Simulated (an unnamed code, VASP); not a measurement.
**Re in VASP and in the unnamed code**

```
Re
1.0
    -1.84089    1.51227    1.34964
     1.51227   -1.84089    1.34964
     3.40504    3.40504   -1.95150
Re
2
Direct
  0.95827 0.04173 0.00000
  0.79173 0.20827 0.50000
```

Alike in both runs: task single point; functional LDA; k mesh 17 × 17 × 8; occupations fermi-dirac, width 0.1 eV; no spin polarisation.

```csv
,VASP,unnamed code
version,VASP 6.6.1,unnamed code
potentials or method,"VASP PAW LDA potentials, release 64 (Re), cutoff 520 eV","plane waves (420 eV) with PAW, scalar-relativistic"
valence electrons in the cell,14,30
```

```tsv
	VASP	unnamed code	unnamed code less VASP
pressure (GPa)	1.6	0.1	-1.56
traceless stress, the component that is largest in VASP (GPa)	-0.20	-0.11	+0.094
```

LDA's correlation is that of Perdew and Zunger in VASP and of Perdew and Wang (1992) in the unnamed code. VASP's potentials hold 14 valence electrons a cell and the unnamed code's 30, so a difference there can come from the potentials and not from the codes.

Spin-orbit coupling is off throughout.

Cost of the runs:

|  | VASP | unnamed code |
| --- | --- | --- |
| wall time | not given | 3.3 s |
| run on | 1 core | 2 threads |
| processor | Intel Xeon 6975P-C (Granite Rapids) | AMD EPYC 9R45 (Zen 5) |
| launch command | `mpirun -np 1 vasp_std > vasp.out` | not recorded |

Each run was timed once on a shared host, so it is rough. A run may also have computed things that aren't shown. The unnamed code was a development build.
